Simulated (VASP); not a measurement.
# In2SnTe3 (P-4m2) in VASP: a series of runs, part 2 of 2

VASP 6.6.1. The steps go on from the part before.

## 3. Single point, LDA

Input file INCAR:

```
ALGO = Normal
EDIFF = 1E-6
ENCUT = 500
GGA_COMPAT = F
ISIF = 2
ISMEAR = 0
LASPH = T
LCHARG = F
LREAL = F
LWAVE = F
NBANDS = 38
NELM = 120
PREC = Accurate
SIGMA = 0.1
```

Input file KPOINTS:

```
k-points
0
Gamma
  10 10 4
```

Input file POSCAR:

```
In2SnTe3
1.0
    4.3699455183      0.0000000000      0.0000000000
    0.0000000000      4.3699455183      0.0000000000
    0.0000000000      0.0000000000     10.4639316250
In Sn Te
2 1 3
Direct
    0.0000000000      0.5000000000      0.6231604357
    0.5000000000      0.0000000000      0.3768395643
    0.0000000000      0.0000000000      0.0000000000
    0.0000000000      0.5000000000      0.3313863436
    0.5000000000      0.0000000000      0.6686136564
    0.5000000000      0.5000000000      0.0000000000
```

Potentials or basis: VASP PAW LDA potentials, release 64 (In_d, Sn_d, Te).

On the command line:

```sh
> cat potpaw_LDA.64/In_d/POTCAR potpaw_LDA.64/Sn_d/POTCAR potpaw_LDA.64/Te/POTCAR > POTCAR
> mpirun -np 1 vasp_std > vasp.out
```

OUTCAR:

```text
EDIFF = 1E-6
   ENCUT = 500
   ISIF = 2
   ISMEAR = 0
   LASPH = T
   LREAL = F
   NELM = 120
   PREC = Accurate

 ion  position               nearest neighbor table
   1  0.000  0.500  0.623-   4 3.05   5 3.13   5 3.13   5 3.13   5 3.13   2 4.02   2 4.02   2 4.02
                             2 4.02
   2  0.500  0.000  0.377-   5 3.05   4 3.13   4 3.13   4 3.13   4 3.13   1 4.02   1 4.02   1 4.02
                             1 4.02
   3  0.000  0.000  0.000-   6 3.09   6 3.09   6 3.09   6 3.09
   4  0.000  0.500  0.331-   1 3.05   2 3.13   2 3.13   2 3.13   2 3.13
   5  0.500  0.000  0.669-   2 3.05   1 3.13   1 3.13   1 3.13   1 3.13
[... 1194 lines left out ...]
  Total       -4.6245286     -4.6245286     -3.3966162      0.0000000      0.0000000      0.0000000
  in kB      -37.0792648    -37.0792648    -27.2339176      0.0000000      0.0000000      0.0000000
  external PRESSURE =     -33.7974824 kB  Pullay stress =       0.0000000 kB

 VOLUME and BASIS-vectors are now :
 -----------------------------------------------------------------------------
  energy-cutoff  :      500.00
  volume of cell :      199.82
      direct lattice vectors                 reciprocal lattice vectors
     4.369945518  0.000000000  0.000000000     0.228835805  0.000000000  0.000000000
     0.000000000  4.369945518  0.000000000     0.000000000  0.228835805  0.000000000
     0.000000000  0.000000000 10.463931625     0.000000000  0.000000000  0.095566374

 POSITION                                       TOTAL-FORCE (eV/Angst)
 -----------------------------------------------------------------------------------
      0.00000      2.18497      6.52071        -0.000000     -0.000000     -0.098110
      2.18497      0.00000      3.94322        -0.000000      0.000000      0.098110
      0.00000      0.00000      0.00000         0.000000     -0.000000      0.000000
      0.00000      2.18497      3.46760        -0.000000     -0.000000      0.166035
      2.18497      0.00000      6.99633        -0.000000      0.000000     -0.166035
      2.18497      2.18497      0.00000        -0.000000     -0.000000      0.000000
 -----------------------------------------------------------------------------------
    total drift:                                0.000000      0.000000      0.000000

  FREE ENERGIE OF THE ION-ELECTRON SYSTEM (eV)
  ---------------------------------------------------
  free  energy   TOTEN  =       -22.8090672220 eV

  energy  without entropy=      -22.7956797282  energy(sigma->0) =      -22.80237348
```

stdout:

```text
POSCAR found type information on POSCAR InSnTe
 POSCAR found :  3 types and       6 ions
 scaLAPACK will be used
 LDA part: xc-table for (Slater(with rela. corr.)+CA(PZ))
 , standard interpolation
 POSCAR, INCAR and KPOINTS ok, starting setup
 FFT: planning ... GRIDC
 FFT: planning ... GRID_SOFT
 FFT: planning ... GRID
 WAVECAR not read
 entering main loop
```

Run time: 9 min. Hardware: 1 thread of Oxide Virtual Turin-like, shared host; peak memory 0.48 GiB.

What came out:

```
Free energy            : -22.8091 eV
Pressure               : -3.4 GPa
Largest force          : 0.166 eV/Å
Band gap on the k mesh : zero (bands 29 and 30 overlap by 1.74 eV)
```

Forces on the atoms (eV/Å):
```
In   0.000  0.000 -0.098
In   0.000  0.000  0.098
Sn   0.000  0.000  0.000
Te   0.000  0.000  0.166
Te   0.000  0.000 -0.166
Te   0.000  0.000  0.000
```

Stress tensor (GPa, compression positive):
```
-3.71  0.00  0.00
 0.00 -3.71  0.00
 0.00  0.00 -2.72
```

Caveat: the cell stands under tension; spin-orbit coupling is left out, which moves the levels of the heavy elements.

## 4. Single point, PBE

This run uses another cell than the first one, of 33.47 Å³/atom.

Input file INCAR:

```
PREC     = Accurate       # precision mode
ENCUT    = 500            # plane-wave cutoff, eV
EDIFF    = 1E-6           # SCF threshold, eV
ISMEAR   = -1             # smearing method
SIGMA    = 0.15           # smearing width, eV
LREAL    = False          # projectors in reciprocal space
LASPH    = True           # aspherical terms in the spheres
NELM     = 120            # most SCF steps
ALGO     = Normal         # electronic algorithm
ISIF     = 2              # what is computed and relaxed
LWAVE    = False          # write WAVECAR
LCHARG   = True           # write CHGCAR
GGA      = PE             # functional
LELF     = True           # ELF
LVHAR    = True         
NBANDS   = 38             # bands
GGA_COMPAT= False
```

Input file KPOINTS:

```
regular mesh
0
Gamma
  10 10 4
```

Input file POSCAR:

```
In2SnTe3
1.0
    4.3654561407      0.0000000000      0.0000000000
    0.0000000000      4.3654561407      0.0000000000
    0.0000000000      0.0000000000     10.5382023751
In Sn Te
2 1 3
Direct
    0.0000000000      0.5000000000      0.6227234796
    0.5000000000      0.0000000000      0.3772765204
    0.0000000000      0.0000000000      0.0000000000
    0.0000000000      0.5000000000      0.3328099785
    0.5000000000      0.0000000000      0.6671900215
    0.5000000000      0.5000000000      0.0000000000
```

Potentials or basis: VASP PAW PBE potentials, release 64 (In_d, Sn_d, Te).

On the command line:

```sh
> cat potpaw_PBE.64/In_d/POTCAR potpaw_PBE.64/Sn_d/POTCAR potpaw_PBE.64/Te/POTCAR > POTCAR
> mpirun -np 1 vasp_std > vasp.out
```

It took 8.4 min on 1 thread of Oxide Virtual Turin-like, shared host; peak memory 0.52 GiB.

Results (log left out):

* Free energy: -19.3365 eV
* Pressure: 0.0 GPa
* Largest force: 0.004 eV/Å
* Band gap on the k mesh: zero (bands 29 and 30 overlap by 1.78 eV)

Forces in eV/Å, atoms in the order of the input:
```
In   0.000  0.000  0.004
In   0.000  0.000 -0.004
Sn   0.000  0.000  0.000
Te   0.000  0.000 -0.004
Te   0.000  0.000  0.004
Te   0.000  0.000  0.000
```

Levels at points of the mesh, in eV from the Fermi level:
```csv
k point,band 25,band 26,band 27,band 28,band 29,band 30,band 31,band 32,band 33,band 34
"(0.00, 0.00, 0.00)",-2.26,-2.26,-1.77,-1.77,-1.63,-0.51,1.85,3.48,3.50,3.92
"(0.50, 0.00, 0.00)",-1.29,-1.17,-0.89,-0.42,0.37,0.84,1.03,1.41,1.54,2.40
"(0.50, 0.50, 0.00)",-4.43,-3.62,-3.61,-1.28,-1.28,-0.96,0.74,2.64,2.64,3.26
"(0.00, 0.00, 0.50)",-2.53,-2.53,-1.65,-1.65,-1.27,-0.67,1.90,2.96,3.13,3.77
"(0.50, 0.00, 0.50)",-1.17,-0.91,-0.78,0.35,0.63,0.84,0.99,1.30,1.33,1.89
"(0.50, 0.50, 0.50)",-4.08,-3.47,-3.46,-1.54,-1.54,-1.15,0.43,3.49,3.49,3.83
```

Caveat: spin-orbit coupling is left out, which moves the levels of the heavy elements.

## 5. Summary

| level | potentials or basis | cell | cutoff (eV) | smearing | gap on the mesh (eV) | pressure (GPa) | largest force (eV/Å) |
| --- | --- | --- | --- | --- | --- | --- | --- |
| PBE | VASP PAW PBE potentials, release 64 (In_d, Sn_d, Te) | a = 4.370, b = 4.370, c = 10.464 Å, 6 atoms, atomic positions A | 520 | gaussian 0.1 eV | none | 0.0 | 0.01 |
| LDA | VASP PAW LDA potentials, release 64 (In_d, Sn_d, Te) | a = 4.370, b = 4.370, c = 10.464 Å, 6 atoms, atomic positions A | 500 | gaussian 0.1 eV | none | -3.4 | 0.17 |
| PBE | VASP PAW PBE potentials, release 64 (In_d, Sn_d, Te) | a = 4.365, b = 4.365, c = 10.538 Å, 6 atoms, atomic positions B | 500 | fermi-dirac 0.15 eV | none | 0.0 | - |

Alike in all rows: task single point; no spin polarisation; k mesh 10 × 10 × 4.

Caveats: spin-orbit coupling is left out, which moves the levels of the heavy elements; the cell stands under tension (at least some runs).

Total energies depend on the potentials used, so only differences within one code and one set of settings carry meaning.
